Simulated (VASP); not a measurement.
# Al3B2W (P6/mmm) in VASP: further runs, part 2 of 2

VASP 6.6.1. Earlier steps stand in the parts before.

## Step 3: Single point, PBE

This run uses another cell than the first one, of 11.74 Å³/atom, 0.997 times its volume.

File INCAR:

```
SYSTEM = Al3B2W
ALGO = Normal
EDIFF = 1E-6
ENCUT = 500
GGA = PE
GGA_COMPAT = .FALSE.
ISIF = 2
ISMEAR = 0
LASPH = .TRUE.
LCHARG = .TRUE.
LELF = .TRUE.
LREAL = .FALSE.
LVHAR = .TRUE.
LWAVE = .FALSE.
NBANDS = 24
NELM = 120
PREC = Accurate
SIGMA = 0.2
```

File KPOINTS:

```
k-points
0
G
  4 4 5
  0 0 0
```

File POSCAR:

```
Al3B2W
1.0
    4.9836177993      0.0000000000      0.0000000000
   -2.4918088996      4.3159396169      0.0000000000
    0.0000000000      0.0000000000      3.2747633577
Al B W
3 2 1
Direct
    0.5000000000      0.0000000000      0.5000000000
    0.5000000000      0.5000000000      0.5000000000
    0.0000000000      0.5000000000      0.5000000000
    0.3333333333      0.6666666667      0.0000000000
    0.6666666667      0.3333333333      0.0000000000
    0.0000000000      0.0000000000      0.0000000000
```

Potentials or basis: VASP PAW PBE potentials, release 64 (Al, B, W_sv).

Command:

```sh
cat potpaw_PBE.64/Al/POTCAR potpaw_PBE.64/B/POTCAR potpaw_PBE.64/W_sv/POTCAR > POTCAR
mpirun -np 1 vasp_std > vasp.out
```

OUTCAR:

```text
SYSTEM = Al3B2W
   EDIFF = 1E-6
   ENCUT = 500
   GGA = PE
   ISIF = 2
   ISMEAR = 0
   LASPH = .TRUE.
   LREAL = .FALSE.
   NELM = 120
   PREC = Accurate

 ion  position               nearest neighbor table
   1  0.500  0.000  0.500-   4 2.18   5 2.18   4 2.18   5 2.18   2 2.49   2 2.49   3 2.49   3 2.49
                             6 2.98   6 2.98   6 2.98   6 2.98
   2  0.500  0.500  0.500-   4 2.18   5 2.18   4 2.18   5 2.18   1 2.49   1 2.49   3 2.49   3 2.49
                             6 2.98   6 2.98   6 2.98   6 2.98
   3  0.000  0.500  0.500-   4 2.18   5 2.18   4 2.18   5 2.18   1 2.49   1 2.49   2 2.49   2 2.49
                             6 2.98   6 2.98   6 2.98   6 2.98
   4  0.333  0.667  0.000-   1 2.18   1 2.18   3 2.18   3 2.18   2 2.18   2 2.18
   5  0.667  0.333  0.000-   1 2.18   1 2.18   3 2.18   3 2.18   2 2.18   2 2.18
   6  0.000  0.000  0.000-   3 2.98   3 2.98   3 2.98   3 2.98   2 2.98   2 2.98   2 2.98   2 2.98
                             1 2.98   1 2.98   1 2.98   1 2.98

  LATTYP: Found a hexagonal cell.
 ALAT       =     4.9836177993
 C/A-ratio  =     0.6571056388

  Lattice vectors:

 A1 = (   4.9836177993,   0.0000000000,   0.0000000000)
 A2 = (  -2.4918088996,   4.3159396169,   0.0000000000)
 A3 = (   0.0000000000,   0.0000000000,   3.2747633577)

Analysis of symmetry for initial positions (statically):
=====================================================================
 Subroutine PRICEL returns:
 Original cell was already a primitive cell.

 Routine SETGRP: Setting up the symmetry group for a
 hexagonal supercell.

 Subroutine GETGRP returns: Found 24 space group operations
 (whereof 24 operations were pure point group operations)
 out of a pool of 24 trial point group operations.

The static configuration has the point symmetry D_6h.

Analysis of symmetry for dynamics (positions and initial velocities):
=====================================================================
 Subroutine PRICEL returns:
 Original cell was already a primitive cell.

 Routine SETGRP: Setting up the symmetry group for a
 hexagonal supercell.

 Subroutine GETGRP returns: Found 24 space group operations
 (whereof 24 operations were pure point group operations)
 out of a pool of 24 trial point group operations.

The dynamic configuration has the point symmetry D_6h.

 Subroutine INISYM returns: Found 24 space group operations
 (whereof 24 operations are pure point group operations),
 and found     1 'primitive' translations

----------------------------------------------------------------------------------------

                                     Primitive cell

  volume of cell :      70.4369

  direct lattice vectors                    reciprocal lattice vectors
     4.983617799  0.000000000  0.000000000     0.200657442  0.115849628  0.000000000
    -2.491808900  4.315939617  0.000000000     0.000000000  0.231699256  0.000000000
     0.000000000  0.000000000  3.274763358     0.000000000  0.000000000  0.305365576

  length of vectors
     4.983617799  4.983617799  3.274763358     0.231699256  0.231699256  0.305365576

  position of ions in fractional coordinates (direct lattice)
     0.500000000  0.000000000  0.500000000
     0.500000000  0.500000000  0.500000000
     0.000000000  0.500000000  0.500000000
     0.333333333  0.666666667  0.000000000
[... 44 lines left out ...]
  0.000000  0.000000  0.200000      2.000000
  0.250000  0.000000  0.200000     12.000000
  0.500000  0.000000  0.200000      6.000000
  0.250000  0.250000  0.200000     12.000000
  0.000000  0.000000  0.400000      2.000000
  0.250000  0.000000  0.400000     12.000000
  0.500000  0.000000  0.400000      6.000000
  0.250000  0.250000  0.400000     12.000000
   k-points           NKPTS =     12   k-points in BZ     NKDIM =     12   number of bands    NBANDS=     24
   number of dos      NEDOS =    301   number of ions     NIONS =      6
   total plane-waves  NPLWV =  31104
   dimension x,y,z NGX =    36 NGY =   36 NGZ =   24
   dimension x,y,z NGXF=    72 NGYF=   72 NGZF=   48
   ions per type =               3   2   1
   NGX,Y,Z   is equivalent  to a cutoff of  12.01, 12.01, 12.18 a.u.
   NGXF,Y,Z  is equivalent  to a cutoff of  24.02, 24.02, 24.37 a.u.
 SYSTEM =  Al3B2W
   PREC   = accura    normal or accurate (medium, high low for compatibility)
   ISTART =      0    job   : 0-new  1-cont  2-samecut
   ICHARG =      2    charge: 1-file 2-atom 10-const
   ISPIN  =      1    spin polarized calculation?
   LNONCOLLINEAR =      F non collinear calculations
   LSORBIT =      F    spin-orbit coupling
   LASPH  =      T    aspherical Exc in radial PAW
   ENCUT  =  500.0 eV  36.75 Ry    6.06 a.u.   9.09  9.09  5.97*2*pi/ulx,y,z
   NELM   =    120;   NELMIN=  2; NELMDL= -5     # of ELM steps
   EDIFF  = 0.1E-05   stopping-criterion for ELM
   LREAL  =      F    real-space projection
   EDIFFG = 0.1E-04   stopping-criterion for IOM
   NSW    =      0    number of steps for IOM
   IBRION =     -1    ionic relax: 0-MD 1-quasi-New 2-CG
   NFREE  =      0    steps in history (QN), initial steepest desc. (CG)
   ISIF   =      2    stress and relaxation
   ISYM   =      2    0-nonsym 1-usesym 2-fastsym
   POTIM  = 0.5000    time-step for ionic-motion
   TEBEG  =    0.0;   TEEND  =   0.0 temperature during run
   PSTRESS=    0.0 pullay stress
   NELECT =      29.0000    total number of electrons
   NUPDOWN=      -1.0000    fix difference up-down
   EMIN   =  10.00;   EMAX   =-10.00  energy-range for DOS
   EFERMI =   0.00;   METHOD = LEGACY
   ISMEAR =     0;   SIGMA  =   0.20  broadening in eV -4-tet -1-fermi 0-gaus
   EFERMI_NEDOS =   21; number of points for ismear=-14 and -15
   IALGO  =     38    algorithm
   IMIX   =      4    mixing-type and parameters
     AMIX     =   0.40;   BMIX     =  1.00
     AMIX_MAG =   1.60;   BMIX_MAG =  1.00
  volume/ion in A,a.u.               =      11.74        79.22
  Fermi-wavevector in a.u.,A,eV,Ry     =   1.217888  2.301475 20.180871  1.483252
  Thomas-Fermi vector in A             =   2.353194
   LORBIT       =      0    0 simple, 1 ext, 2 COOP (PROOUT), +10 PAW based schemes
   GGA     = PE    functional components
   LHFCALC =     F    Hartree Fock is set to
   AEXX    =    0.0000 exact exchange contribution
   IVDW    =     0    specifies the selected vdW correction
   LEPSILON=     F    determine dielectric tensor
   LRPA    =     F    only Hartree local field effects (RPA)
 non-spin polarized calculation
 Gauss-broadening in eV      SIGMA  =   0.20
  energy-cutoff  :      500.00
  volume of cell :       70.44
 maximum number of plane-waves:      1812
   NGX = 19   NGY = 19   NGZ = 11

 number of electron      29.0000001 magnetization

 Free energy of the ion-electron system (eV)
  ---------------------------------------------------
  ext. energy  EPLUGINS =         0.00000000
  ---------------------------------------------------
  free energy    TOTEN  =       -34.84860857 eV

  energy without entropy =      -34.81163735  energy(sigma->0) =      -34.83012296

 E-fermi :   9.6839     XC(G=0): -11.7793

 val. band max:        9.6089523912   @ k =   0.0000   0.0000   0.4000
 cond. band min:       9.7299720885   @ k =   0.5000   0.0000   0.0000
 fundamental gap:      0.1210196973
 Fermi energy:         9.6838871069

 k-point     1 :       0.0000    0.0000    0.0000
  band No.  band energies     occupation
      1     -64.7570      2.00000
      2     -28.9844      2.00000
      3     -28.9844      2.00000
      4     -28.6482      2.00000
      5      -3.5036      2.00000
      6       1.4695      2.00000
[... 313 lines left out ...]
     23      16.4827      0.00000
     24      17.2664      0.00000

------------------------ aborting loop because EDIFF is reached ----------------------------------------

  FORCE on cell =-STRESS in cart. coord.  units (eV):
  Direction    XX          YY          ZZ          XY          YZ          ZX
  --------------------------------------------------------------------------------------
  -------------------------------------------------------------------------------------
  Total        0.0956141      0.0956141      0.3079440      0.0000000     -0.0000000     -0.0000000
  in kB        2.1748662      2.1748662      7.0045828      0.0000000     -0.0000000     -0.0000000
  external PRESSURE =       3.7847718 kB  Pullay stress =       0.0000000 kB

 VOLUME and BASIS-vectors are now :
 -----------------------------------------------------------------------------
  energy-cutoff  :      500.00
  volume of cell :       70.44
      direct lattice vectors                 reciprocal lattice vectors
     4.983617799  0.000000000  0.000000000     0.200657442  0.115849628  0.000000000
    -2.491808900  4.315939617  0.000000000     0.000000000  0.231699256  0.000000000
     0.000000000  0.000000000  3.274763358     0.000000000  0.000000000  0.305365576

 POSITION                                       TOTAL-FORCE (eV/Angst)
 -----------------------------------------------------------------------------------
      2.49181      0.00000      1.63738        -0.000000      0.000000      0.000000
      1.24590      2.15797      1.63738        -0.000000      0.000000      0.000000
     -1.24590      2.15797      1.63738        -0.000000      0.000000      0.000000
     -0.00000      2.87729      0.00000        -0.000000      0.000000     -0.000000
      2.49181      1.43865      0.00000         0.000000      0.000000      0.000000
      0.00000      0.00000      0.00000        -0.000000      0.000000      0.000000
 -----------------------------------------------------------------------------------
    total drift:                                0.000000     -0.000000     -0.000000

  FREE ENERGIE OF THE ION-ELECTRON SYSTEM (eV)
  ---------------------------------------------------
  free  energy   TOTEN  =       -34.8486085680 eV

  energy  without entropy=      -34.8116373520  energy(sigma->0) =      -34.83012296
```

Run time: 8.5 s. Hardware: 1 thread of Intel Xeon 6975P-C (Granite Rapids), shared host; peak memory 0.18 GiB.

What came out:

* Free energy: -34.8486 eV
* Pressure: 0.4 GPa

Stress tensor (GPa, compression positive):
```
0.22 0.00 0.00
0.00 0.22 0.00
0.00 0.00 0.70
```

Caveat: the k points lie up to 0.38 Å⁻¹ apart; spin-orbit coupling is left out, which moves the levels of the heavy elements.

## Step 4: Single point, PBE

This run uses another cell than the first one, of 11.72 Å³/atom, 0.996 times its volume.

File INCAR:

```
  PREC = Accurate
  ENCUT = 500
  EDIFF = 1E-6
  ISMEAR = 0
  SIGMA = 0.2
  LREAL = F
  LASPH = T
  NELM = 120
  ALGO = Normal
  ISIF = 2
  LWAVE = F
  LCHARG = F
  GGA = PE
  NBANDS = 24
  GGA_COMPAT = F
```

File KPOINTS:

```
regular mesh
0
Gamma
  4 4 4
```

File POSCAR:

```
Al3B2W
1.0
    4.9718653877      0.0000000000      0.0000000000
   -2.4859326938      4.3057617299      0.0000000000
    0.0000000000      0.0000000000      3.2855711357
Al B W
3 2 1
Direct
    0.0000000000      0.5000000000      0.5000000000
    0.5000000000      0.0000000000      0.5000000000
    0.5000000000      0.5000000000      0.5000000000
    0.6666666667      0.3333333333      0.0000000000
    0.3333333333      0.6666666667      0.0000000000
    0.0000000000      0.0000000000      0.0000000000
```

Potentials or basis: VASP PAW PBE potentials, release 64 (Al, B, W_sv).

Command:

```sh
cat potpaw_PBE.64/Al/POTCAR potpaw_PBE.64/B/POTCAR potpaw_PBE.64/W_sv/POTCAR > POTCAR
mpirun -np 1 vasp_std > vasp.out
```

OUTCAR:

```text
PREC = Accurate
   ENCUT = 500
   EDIFF = 1E-6
   ISMEAR = 0
   LREAL = F
   LASPH = T
   NELM = 120
   ISIF = 2
   GGA = PE

 ion  position               nearest neighbor table
   1  0.000  0.500  0.500-   4 2.18   5 2.18   4 2.18   5 2.18   2 2.49   2 2.49   3 2.49   3 2.49
                             6 2.98   6 2.98   6 2.98   6 2.98
   2  0.500  0.000  0.500-   4 2.18   5 2.18   4 2.18   5 2.18   3 2.49   3 2.49   1 2.49   1 2.49
                             6 2.98   6 2.98   6 2.98   6 2.98
   3  0.500  0.500  0.500-   4 2.18   5 2.18   4 2.18   5 2.18   2 2.49   2 2.49   1 2.49   1 2.49
                             6 2.98   6 2.98   6 2.98   6 2.98
   4  0.667  0.333  0.000-   2 2.18   2 2.18   1 2.18   1 2.18   3 2.18   3 2.18
[... 520 lines left out ...]
  Total        0.2566565      0.2566565      0.1286019      0.0000000      0.0000000     -0.0000000
  in kB        5.8463205      5.8463205      2.9293942      0.0000000      0.0000000     -0.0000000
  external PRESSURE =       4.8740117 kB  Pullay stress =       0.0000000 kB

 VOLUME and BASIS-vectors are now :
 -----------------------------------------------------------------------------
  energy-cutoff  :      500.00
  volume of cell :       70.34
      direct lattice vectors                 reciprocal lattice vectors
     4.971865388  0.000000000  0.000000000     0.201131753  0.116123472  0.000000000
    -2.485932694  4.305761730  0.000000000     0.000000000  0.232246943  0.000000000
     0.000000000  0.000000000  3.285571136     0.000000000  0.000000000  0.304361086

 POSITION                                       TOTAL-FORCE (eV/Angst)
 -----------------------------------------------------------------------------------
     -1.24297      2.15288      1.64279         0.000000     -0.000000      0.000000
      2.48593      0.00000      1.64279         0.000000     -0.000000      0.000000
      1.24297      2.15288      1.64279         0.000000     -0.000000      0.000000
      2.48593      1.43525      0.00000        -0.000000      0.000000     -0.000000
     -0.00000      2.87051      0.00000         0.000000      0.000000      0.000000
      0.00000      0.00000      0.00000         0.000000     -0.000000      0.000000
 -----------------------------------------------------------------------------------
    total drift:                                0.000000     -0.000000     -0.000000

  FREE ENERGIE OF THE ION-ELECTRON SYSTEM (eV)
  ---------------------------------------------------
  free  energy   TOTEN  =       -34.8831455223 eV

  energy  without entropy=      -34.8515897369  energy(sigma->0) =      -34.86736763
```

stdout:

```text
POSCAR found type information on POSCAR AlB W
 POSCAR found :  3 types and       6 ions
 scaLAPACK will be used
 LDA part: xc-table for (Slater+PW92), standard interpolation
 POSCAR, INCAR and KPOINTS ok, starting setup
 FFT: planning ... GRIDC
 FFT: planning ... GRID_SOFT
 FFT: planning ... GRID
 WAVECAR not read
 entering main loop
```

Run time: 8 s. Hardware: 1 thread of Intel Xeon 6975P-C (Granite Rapids), shared host; peak memory 0.18 GiB.

What came out:

```yaml
Free_energy: -34.8831 eV
Pressure: 0.5 GPa
```

Caveat: the k points lie up to 0.48 Å⁻¹ apart; spin-orbit coupling is left out, which moves the levels of the heavy elements.

## Step 5: The runs side by side

```tsv
cell	k mesh	gap on the mesh (eV)	pressure (GPa)
a = 4.987, b = 4.987, c = 3.280 Å, angles 90.0, 90.0, 120.0°, 6 atoms	4 × 4 × 5	none	-0.1
a = 4.984, b = 4.984, c = 3.275 Å, angles 90.0, 90.0, 120.0°, 6 atoms	4 × 4 × 5	none	0.4
a = 4.972, b = 4.972, c = 3.286 Å, angles 90.0, 90.0, 120.0°, 6 atoms	4 × 4 × 4	none	0.5
```

Alike in all rows: task single point; level PBE; potentials or basis VASP PAW PBE potentials, release 64 (Al, B, W_sv); no spin polarisation; cutoff (eV) 500; smearing gaussian 0.2 eV.

Caveats: all runs use coarse meshes; spin-orbit coupling is left out, which moves the levels of the heavy elements.

Total energies depend on the potentials used, so only differences within one code and one set of settings carry meaning.
